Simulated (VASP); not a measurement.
# CdC2 (I4/mmm) in VASP: further runs

CdC2 is run at these levels: LDA; tasks: single point, relaxation of cell and atoms.

All numbers are computed with VASP 6.6.1; they aren't measurements. Logs are shortened: lines on timing, memory, paths and dates and some standing lists are left out, and cuts for length are marked.

## (1) The cell of the first run

Symmetry: I4/mmm, No. 139, tetragonal system. Conventional cell: a = 4.097 Å, b = 4.097 Å, c = 5.388 Å, α = 90.00°, β = 90.00°, γ = 90.00°. Cd (site symmetry 4/mmm) has 2 C at 2.07 Å within 2.7 Å. Within 1.7 Å of C (site symmetry 4mm) lie 1 C at 1.24 Å.

## (2) Single point, LDA

Input file INCAR:

```
PREC     = Accurate       # precision mode
ENCUT    = 520            # plane-wave cutoff, eV
EDIFF    = 1E-6           # SCF threshold, eV
ISMEAR   = 0              # smearing method
SIGMA    = 0.02           # smearing width, eV
LREAL    = False          # projectors in reciprocal space
LASPH    = True           # aspherical terms in the spheres
NELM     = 100            # most SCF steps
ALGO     = Normal         # electronic algorithm
ISIF     = 2              # what is computed and relaxed
LWAVE    = False          # write WAVECAR
LCHARG   = True           # write CHGCAR
LELF     = True           # ELF
LVHAR    = True         
NBANDS   = 17             # bands
```

Input file KPOINTS:

```
regular mesh
0
Gamma
  8 8 8
```

Input file POSCAR:

```
CdC2
1.0
   -2.0484867894      2.0484867894      2.6937737736
    2.0484867894     -2.0484867894      2.6937737736
    2.0484867894      2.0484867894     -2.6937737736
Cd C
1 2
Direct
    0.0000000000      0.0000000000      0.0000000000
    0.6148600847      0.6148600847      0.0000000000
    0.3851399153      0.3851399153      0.0000000000
```

Potentials or basis: VASP PAW LDA potentials, release 64 (Cd, C).

Launch:

```sh
cat potpaw_LDA.64/Cd/POTCAR potpaw_LDA.64/C/POTCAR > POTCAR
mpirun -np 1 vasp_std > vasp.out
```

OUTCAR:

```text
PREC = Accurate
   ENCUT = 520
   EDIFF = 1E-6
   ISMEAR = 0
   LREAL = False
   LASPH = True
   NELM = 100
   ISIF = 2

 ion  position               nearest neighbor table
   1  0.000  0.000  0.000-   2 2.07   3 2.07
   2  0.615  0.615  0.000-   3 1.24   1 2.07
   3  0.385  0.385  0.000-   2 1.24   1 2.07

  LATTYP: Found a body centered tetragonal cell.
 ALAT       =     4.0969735788
 C/A-ratio  =     1.3150066613

  Lattice vectors:

 A1 = (  -2.0484867894,   2.0484867894,   2.6937737736)
 A2 = (   2.0484867894,  -2.0484867894,   2.6937737736)
 A3 = (   2.0484867894,   2.0484867894,  -2.6937737736)

Analysis of symmetry for initial positions (statically):
=====================================================================
 Subroutine PRICEL returns:
 Original cell was already a primitive cell.

 Routine SETGRP: Setting up the symmetry group for a
 body centered tetragonal supercell.

 Subroutine GETGRP returns: Found 16 space group operations
 (whereof 16 operations were pure point group operations)
 out of a pool of 16 trial point group operations.

The static configuration has the point symmetry D_4h.

Analysis of symmetry for dynamics (positions and initial velocities):
=====================================================================
 Subroutine PRICEL returns:
 Original cell was already a primitive cell.

 Routine SETGRP: Setting up the symmetry group for a
 body centered tetragonal supercell.

 Subroutine GETGRP returns: Found 16 space group operations
 (whereof 16 operations were pure point group operations)
 out of a pool of 16 trial point group operations.

The dynamic configuration has the point symmetry D_4h.

 Subroutine INISYM returns: Found 16 space group operations
 (whereof 16 operations are pure point group operations),
 and found     1 'primitive' translations

----------------------------------------------------------------------------------------

                                     Primitive cell

  volume of cell :      45.2155

  direct lattice vectors                    reciprocal lattice vectors
    -2.048486789  2.048486789  2.693773774     0.000000000  0.244082609  0.185613211
     2.048486789 -2.048486789  2.693773774     0.244082609  0.000000000  0.185613211
     2.048486789  2.048486789 -2.693773774     0.244082609  0.244082609  0.000000000

  length of vectors
     3.955883390  3.955883390  3.955883390     0.306640806  0.306640806  0.345184936

  position of ions in fractional coordinates (direct lattice)
     0.000000000  0.000000000  0.000000000
     0.614860085  0.614860085  0.000000000
     0.385139915  0.385139915  0.000000000

  ion indices of the primitive-cell ions
   primitive index   ion index
                 1           1
                 2           2
                 3           3

----------------------------------------------------------------------------------------

 KPOINTS: regular mesh

Automatic generation of k-mesh.
 Grid dimensions read from file:
 generate k-points for:    8    8    8

 Generating k-lattice:

  Cartesian coordinates                     Fractional coordinates (reciprocal lattice)
     0.000000000  0.030510326  0.023201651     0.125000000  0.000000000 -0.000000000
     0.030510326  0.000000000  0.023201651     0.000000000  0.125000000 -0.000000000
     0.030510326  0.030510326  0.000000000     0.000000000  0.000000000  0.125000000

  Length of vectors
     0.038330101  0.038330101  0.043148117

  Shift w.r.t. Gamma in fractional coordinates (k-lattice)
     0.000000000  0.000000000  0.000000000

 Subroutine IBZKPT returns following result:
 ===========================================

 Found     59 irreducible k-points:

 Following reciprocal coordinates:
            Coordinates               Weight
  0.000000  0.000000  0.000000      1.000000
  0.125000  0.000000  0.000000      8.000000
  0.250000  0.000000  0.000000      8.000000
  0.375000  0.000000 -0.000000      8.000000
  0.500000  0.000000  0.000000      4.000000
  0.125000  0.125000  0.000000      8.000000
[... 16 lines left out ...]
  0.250000  0.125000  0.125000     16.000000
  0.375000  0.125000  0.125000      8.000000
 [... further k-points ...]
   k-points           NKPTS =     59   k-points in BZ     NKDIM =     59   number of bands    NBANDS=     17
   number of dos      NEDOS =    301   number of ions     NIONS =      3
   total plane-waves  NPLWV =  27000
   dimension x,y,z NGX =    30 NGY =   30 NGZ =   30
   dimension x,y,z NGXF=    60 NGYF=   60 NGZF=   60
   ions per type =               1   2
   NGX,Y,Z   is equivalent  to a cutoff of  12.61, 12.61, 12.61 a.u.
   NGXF,Y,Z  is equivalent  to a cutoff of  25.21, 25.21, 25.21 a.u.
 SYSTEM =  unknown system
   PREC   = accura    normal or accurate (medium, high low for compatibility)
   ISTART =      0    job   : 0-new  1-cont  2-samecut
   ICHARG =      2    charge: 1-file 2-atom 10-const
   ISPIN  =      1    spin polarized calculation?
   LNONCOLLINEAR =      F non collinear calculations
   LSORBIT =      F    spin-orbit coupling
   LASPH  =      T    aspherical Exc in radial PAW
   ENCUT  =  520.0 eV  38.22 Ry    6.18 a.u.   7.36  7.36  7.36*2*pi/ulx,y,z
   NELM   =    100;   NELMIN=  2; NELMDL= -5     # of ELM steps
   EDIFF  = 0.1E-05   stopping-criterion for ELM
   LREAL  =      F    real-space projection
[... 7 lines left out ...]
   TEBEG  =    0.0;   TEEND  =   0.0 temperature during run
   PSTRESS=    0.0 pullay stress
   NELECT =      20.0000    total number of electrons
   NUPDOWN=      -1.0000    fix difference up-down
   EMIN   =  10.00;   EMAX   =-10.00  energy-range for DOS
   EFERMI =   0.00;   METHOD = LEGACY
   ISMEAR =     0;   SIGMA  =   0.02  broadening in eV -4-tet -1-fermi 0-gaus
   EFERMI_NEDOS =   21; number of points for ismear=-14 and -15
   IALGO  =     38    algorithm
   IMIX   =      4    mixing-type and parameters
     AMIX     =   0.40;   BMIX     =  1.00
     AMIX_MAG =   1.60;   BMIX_MAG =  1.00
  volume/ion in A,a.u.               =      15.07       101.71
  Fermi-wavevector in a.u.,A,eV,Ry     =   1.247352  2.357153 21.169127  1.555887
  Thomas-Fermi vector in A             =   2.381488
   LORBIT       =      0    0 simple, 1 ext, 2 COOP (PROOUT), +10 PAW based schemes
   GGA     = CA    functional components
   LHFCALC =     F    Hartree Fock is set to
   AEXX    =    0.0000 exact exchange contribution
   IVDW    =     0    specifies the selected vdW correction
   LEPSILON=     F    determine dielectric tensor
   LRPA    =     F    only Hartree local field effects (RPA)
 non-spin polarized calculation
 Gauss-broadening in eV      SIGMA  =   0.02
  energy-cutoff  :      520.00
  volume of cell :       45.22
 maximum number of plane-waves:      1230
 NGX is ok and might be reduce to    30
   NGX = 15   NGY = 15   NGZ = 15

 number of electron      19.9999995 magnetization

 Free energy of the ion-electron system (eV)
  ---------------------------------------------------
  ext. energy  EPLUGINS =         0.00000000
  ---------------------------------------------------
  free energy    TOTEN  =       -18.21933908 eV

  energy without entropy =      -18.21933908  energy(sigma->0) =      -18.21933908

 E-fermi :   0.8723     XC(G=0): -10.4410

 val. band max:        0.7451417913   @ k =  -0.2500   0.2500   0.2500
 cond. band min:       4.0217931213   @ k =   0.5000   0.0000   0.0000
 fundamental gap:      3.2766513300
 Fermi energy:         0.8722663357

 k-point     1 :       0.0000    0.0000    0.0000
  band No.  band energies     occupation
      1     -12.6033      2.00000
      2      -7.4137      2.00000
      3      -6.5520      2.00000
      4      -6.5520      2.00000
      5      -6.3187      2.00000
      6      -6.3107      2.00000
[... 9 lines left out ...]
     16      11.9914      0.00000
     17      12.5075      0.00000

 k-point     2 :       0.1250    0.0000    0.0000
  band No.  band energies     occupation
      1     -12.5285      2.00000
      2      -7.5000      2.00000
      3      -6.5567      2.00000
      4      -6.5423      2.00000
      5      -6.3291      2.00000
      6      -6.3081      2.00000
[... 9 lines left out ...]
     16      11.6737      0.00000
     17      13.4675      0.00000

 k-point     3 :       0.2500    0.0000    0.0000
  band No.  band energies     occupation
      1     -12.3360      2.00000
      2      -7.7185      2.00000
      3      -6.5794      2.00000
      4      -6.5595      2.00000
      5      -6.3096      2.00000
      6      -6.2951      2.00000
[... 9 lines left out ...]
     16      11.7991      0.00000
     17      14.1452      0.00000

 k-point     4 :       0.3750    0.0000   -0.0000
  band No.  band energies     occupation
      1     -12.1226      2.00000
      2      -7.9541      2.00000
      3      -6.6296      2.00000
      4      -6.6140      2.00000
      5      -6.2693      2.00000
      6      -6.2474      2.00000
[... 9 lines left out ...]
     16      12.1577      0.00000
     17      14.7592      0.00000

 k-point     5 :       0.5000    0.0000    0.0000
  band No.  band energies     occupation
      1     -12.0265      2.00000
      2      -8.0585      2.00000
      3      -6.6595      2.00000
      4      -6.6408      2.00000
      5      -6.2551      2.00000
      6      -6.2159      2.00000
[... 9 lines left out ...]
     16      12.3568      0.00000
     17      15.0024      0.00000

 k-point     6 :       0.1250    0.1250    0.0000
  band No.  band energies     occupation
      1     -12.3991      2.00000
      2      -7.7211      2.00000
      3      -6.5622      2.00000
      4      -6.5491      2.00000
      5      -6.3085      2.00000
      6      -6.3048      2.00000
[... 9 lines left out ...]
     16      11.8353      0.00000
     17      13.5439      0.00000

 k-point     7 :       0.2500    0.1250   -0.0000
  band No.  band energies     occupation
      1     -12.1993      2.00000
      2      -7.9445      2.00000
      3      -6.5953      2.00000
      4      -6.5720      2.00000
      5      -6.2900      2.00000
      6      -6.2538      2.00000
[... 9 lines left out ...]
     16      12.2954      0.00000
     17      14.0149      0.00000

 k-point     8 :       0.3750    0.1250    0.0000
  band No.  band energies     occupation
      1     -12.0454      2.00000
      2      -8.0475      2.00000
      3      -6.6381      2.00000
      4      -6.5919      2.00000
      5      -6.2615      2.00000
      6      -6.2163      2.00000
[... 9 lines left out ...]
     16      12.6455      0.00000
     17      14.5561      0.00000
[... 203 lines left out ...]
      1     -12.1313      2.00000
      2      -7.3946      2.00000
      3      -6.6638      2.00000
      4      -6.2985      2.00000
      5      -6.2000      2.00000
      6      -6.1783      2.00000
[... 9 lines left out ...]
     16      14.7741      0.00000
     17      16.1093      0.00000

 k-point    20 :      -0.3750    0.3750    0.0000
  band No.  band energies     occupation
      1     -12.2013      2.00000
      2      -7.2911      2.00000
      3      -6.6611      2.00000
      4      -6.2983      2.00000
      5      -6.2471      2.00000
      6      -6.2063      2.00000
[... 9 lines left out ...]
     16      14.7714      0.00000
     17      15.9367      0.00000

 k-point    21 :       0.5000    0.5000    0.0000
  band No.  band energies     occupation
      1     -12.1467      2.00000
      2      -7.2690      2.00000
      3      -6.6799      2.00000
      4      -6.2328      2.00000
      5      -6.1833      2.00000
      6      -6.1398      2.00000
[... 9 lines left out ...]
     16      14.5230      0.00000
     17      15.9229      0.00000

 k-point    22 :       0.1250    0.1250    0.1250
  band No.  band energies     occupation
      1     -12.2473      2.00000
      2      -7.7013      2.00000
      3      -6.6069      2.00000
      4      -6.5507      2.00000
      5      -6.2620      2.00000
      6      -6.2585      2.00000
[... 9 lines left out ...]
     16      13.6056      0.00000
     17      14.3917      0.00000

 k-point    23 :       0.2500    0.1250    0.1250
  band No.  band energies     occupation
      1     -12.0866      2.00000
      2      -7.9273      2.00000
      3      -6.6079      2.00000
      4      -6.5821      2.00000
      5      -6.2356      2.00000
      6      -6.2064      2.00000
[... 9 lines left out ...]
     16      13.9947      0.00000
     17      15.0928      0.00000

 k-point    24 :       0.3750    0.1250    0.1250
  band No.  band energies     occupation
      1     -12.0162      2.00000
      2      -8.0216      2.00000
      3      -6.6043      2.00000
      4      -6.5924      2.00000
      5      -6.2235      2.00000
      6      -6.1942      2.00000
[... 9 lines left out ...]
     16      14.0327      0.00000
     17      15.4714      0.00000

 [... further k-points ...]
[... 5 lines left out ...]
  --------------------------------------------------------------------------------------
  -------------------------------------------------------------------------------------
  Total        0.0403720      0.0403720      0.7422597      0.0000000      0.0000000      0.0000000
  in kB        1.4305508      1.4305508     26.3014083      0.0000000      0.0000000      0.0000000
  external PRESSURE =       9.7208367 kB  Pullay stress =       0.0000000 kB

 VOLUME and BASIS-vectors are now :
 -----------------------------------------------------------------------------
  energy-cutoff  :      520.00
  volume of cell :       45.22
      direct lattice vectors                 reciprocal lattice vectors
    -2.048486789  2.048486789  2.693773774     0.000000000  0.244082609  0.185613211
     2.048486789 -2.048486789  2.693773774     0.244082609  0.000000000  0.185613211
     2.048486789  2.048486789 -2.693773774     0.244082609  0.244082609  0.000000000

 POSITION                                       TOTAL-FORCE (eV/Angst)
 -----------------------------------------------------------------------------------
      0.00000      0.00000      0.00000        -0.000000     -0.000000     -0.000000
      0.00000      0.00000      3.31259         0.000000      0.000000     -0.050519
      0.00000      0.00000      2.07496        -0.000000     -0.000000      0.050519
 -----------------------------------------------------------------------------------
    total drift:                                0.000000      0.000000      0.000000

  FREE ENERGIE OF THE ION-ELECTRON SYSTEM (eV)
  ---------------------------------------------------
  free  energy   TOTEN  =       -18.2193390830 eV

  energy  without entropy=      -18.2193390830  energy(sigma->0) =      -18.21933908
```

Run time: 18 s. Hardware: 1 thread of Intel Xeon 6975P-C (Granite Rapids), shared host; peak memory 0.17 GiB.

Results:

| Item | Value |
| --- | --- |
| Free energy | -18.2193 eV |
| Pressure | 1.0 GPa |
| Largest force | 0.051 eV/Å |
| Band gap on the k mesh | 3.28 eV, indirect (least direct gap 3.85 eV) |

Forces on the atoms (eV/Å):
```
Cd   0.000  0.000  0.000
C    0.000  0.000 -0.051
C    0.000  0.000  0.051
```

Levels at points of the mesh, in eV from the valence-band top:
| k point | band 7 | band 8 | band 9 | band 10 | band 11 | band 12 | band 13 | band 14 |
| --- | --- | --- | --- | --- | --- | --- | --- | --- |
| (0.00, 0.00, 0.00) | -4.04 | -3.47 | -1.19 | -1.19 | 4.96 | 4.96 | 7.13 | 9.55 |
| (0.50, 0.00, 0.00) | -4.81 | -2.64 | -1.13 | -0.72 | 3.28 | 4.16 | 6.10 | 7.63 |
| (0.50, 0.50, 0.00) | -4.59 | -4.04 | -2.61 | -1.59 | 3.66 | 6.71 | 7.43 | 7.67 |
| (0.50, 0.50, 0.50) | -5.96 | -2.77 | -2.77 | -1.60 | 4.23 | 7.06 | 7.21 | 7.21 |

A k mesh can miss the band edges. LDA gaps usually lie below the measured ones, often by a third to a half.

## (3) Relaxation of cell and atoms, LDA

This run uses another cell than the first one, of 15.01 Å³/atom, 0.996 times its volume.

Input file INCAR:

```
SYSTEM = CdC2
  PREC = Accurate
  ENCUT = 600
  EDIFF = 1E-7
  ISMEAR = 0
  SIGMA = 0.02
  LREAL = .FALSE.
  LASPH = .TRUE.
  NELM = 100
  ALGO = Normal
  ISIF = 3
  LWAVE = .FALSE.
  LCHARG = .FALSE.
  GGA = CA
  IBRION = 2
  NSW = 100
  EDIFFG = -0.005
```

Input file KPOINTS:

```
Automatic mesh
0
G
  8 8 8
  0 0 0
```

Input file POSCAR:

```
CdC2
1.0
   -2.0435787977      2.0435787977      2.6947303805
    2.0435787977     -2.0435787977      2.6947303805
    2.0435787977      2.0435787977     -2.6947303805
Cd C
1 2
Direct
    0.0000000000      0.0000000000      0.0000000000
    0.6148322779      0.6148322779      0.0000000000
    0.3851677221      0.3851677221      0.0000000000
```

Potentials or basis: VASP PAW LDA potentials, release 64 (Cd, C).

Launch:

```sh
cat potpaw_LDA.64/Cd/POTCAR potpaw_LDA.64/C/POTCAR > POTCAR
mpirun -np 1 vasp_std > vasp.out
```

Wall time 55 s (1 thread of Intel Xeon 6975P-C (Granite Rapids), shared host); peak memory 0.19 GiB.

It converged, with:

- Free energy: -18.2239 eV
- Relaxed volume: 15.03 Å³/atom
- Relaxed cell: a = 3.958 Å, b = 3.958 Å, c = 3.958 Å, α = 117.94°, β = 117.94°, γ = 93.61°
- Space group after relaxing (to 0.05 Å): I4/mmm (No. 139)
- Energy gained by relaxing: 0.7 meV/atom
- Ionic steps: 8
- Pressure after relaxing: 0.0 GPa
- Largest force after relaxing: 0.004 eV/Å
- Band gap on the k mesh: 3.30 eV, indirect (least direct gap 3.86 eV)

Forces on the atoms (eV/Å):
```
Cd   0.000  0.000  0.000
C    0.000  0.000  0.004
C    0.000  0.000 -0.004
```

Stress tensor (GPa, compression positive):
```
-0.04  0.00  0.00
 0.00 -0.04  0.00
 0.00  0.00  0.04
```

Step by step:
```tsv
step	energy change (eV)	largest force (eV/Å)	pressure (GPa)	volume (Å³)
1	0.0000	0.0620	0.94	45.02
2	0.0020	0.3785	-1.81	45.59
3	-0.0017	0.1858	-0.19	45.24
4	0.0070	1.2691	0.68	45.36
5	-0.0019	0.0045	-0.08	45.26
6	-0.0019	0.0018	-0.09	45.26
7	-0.0019	0.0020	-0.07	45.22
8	-0.0020	0.0042	-0.01	45.10
```

Final structure:
```xyz
3
Lattice="-2.0402 2.0402 2.7089 2.0402 -2.0402 2.7089 2.0402 2.0402 -2.7089" Properties=species:S:1:pos:R:3 pbc="T T T"
Cd    0.0000    0.0000    0.0000
C     0.0000    0.0000    3.3285
C     0.0000    0.0000    2.0894
```

Levels at points of the mesh, in eV from the valence-band top:
| k point | band 7 | band 8 | band 9 | band 10 | band 11 | band 12 | band 13 | band 14 |
| --- | --- | --- | --- | --- | --- | --- | --- | --- |
| (0.00, 0.00, 0.00) | -4.07 | -3.45 | -1.22 | -1.22 | 4.91 | 4.91 | 7.02 | 9.59 |
| (0.50, 0.00, 0.00) | -4.86 | -2.65 | -1.15 | -0.76 | 3.30 | 4.17 | 6.01 | 7.54 |
| (0.50, 0.50, 0.00) | -4.58 | -4.07 | -2.62 | -1.65 | 3.60 | 6.55 | 7.39 | 7.70 |
| (0.50, 0.50, 0.50) | -5.99 | -2.79 | -2.79 | -1.59 | 4.08 | 7.07 | 7.18 | 7.18 |

A k mesh can miss the band edges. Expect the measured gap to be larger: semilocal functionals such as LDA lack the derivative discontinuity.

(Continued in part 2 of 2.)
